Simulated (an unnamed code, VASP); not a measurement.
**ZrSi2O6 in VASP and in the unnamed code**

```
CELL_PARAMETERS angstrom
-1.68640 1.68640 7.25281
1.68640 -1.68640 7.25281
1.68640 1.68640 -7.25281
ATOMIC_POSITIONS crystal
Zr 0.50000 0.50000 0.00000
Si 0.82935 0.82935 0.00000
Si 0.17065 0.17065 0.00000
O 0.90736 0.40736 0.50000
O 0.59264 0.09264 0.50000
O 0.25000 0.75000 0.50000
O 0.09264 0.59264 0.50000
O 0.75000 0.25000 0.50000
O 0.40736 0.90736 0.50000
```

Alike in both runs: functional PBE; k mesh 14 × 14 × 14; occupations gaussian, width 0.02 eV; no spin polarisation.

The unnamed code relaxed the structure, and its values are those at the end. VASP's run is a single point on that final structure, the one shown.

|  | VASP | unnamed code |
| --- | --- | --- |
| version | VASP 6.6.1 | unnamed code |
| potentials or method | VASP PAW PBE potentials, release 64 (Zr_sv, Si, O) | scalar-relativistic, plane waves, PAW |
| plane-wave cutoff (eV) | 520 | 420 |
| valence electrons in the cell | 56 | 56 |

|  | VASP | unnamed code | unnamed code less VASP |
| --- | --- | --- | --- |
| gap on the k mesh at the Fermi level (eV) | 0.32 | 0.34 | +0.019 |
| least direct gap on the mesh (eV) | 0.59 | 0.61 | +0.019 |
| pressure (GPa) | 0.4 | 0.0 | -0.39 |

Run times:

|  | VASP | unnamed code |
| --- | --- | --- |
| wall time | not given | 172 s |
| run on | 1 core | 1 thread |
| processor | Intel Xeon Platinum 8488C (Sapphire Rapids) | AMD EPYC (Zen 3) |
| launch command | `mpirun -np 1 vasp_std > vasp.out` | `dft run input.yaml --threads 1 --pin off --max-ram 2560MiB --backend cpu --events-out ev --progress --plain --runs-dir out` |

Each time is that of a single run on a host shared with other jobs, which can slow it. The unnamed code's time covers its whole relaxation, of 2 steps. The unnamed code was a development build.
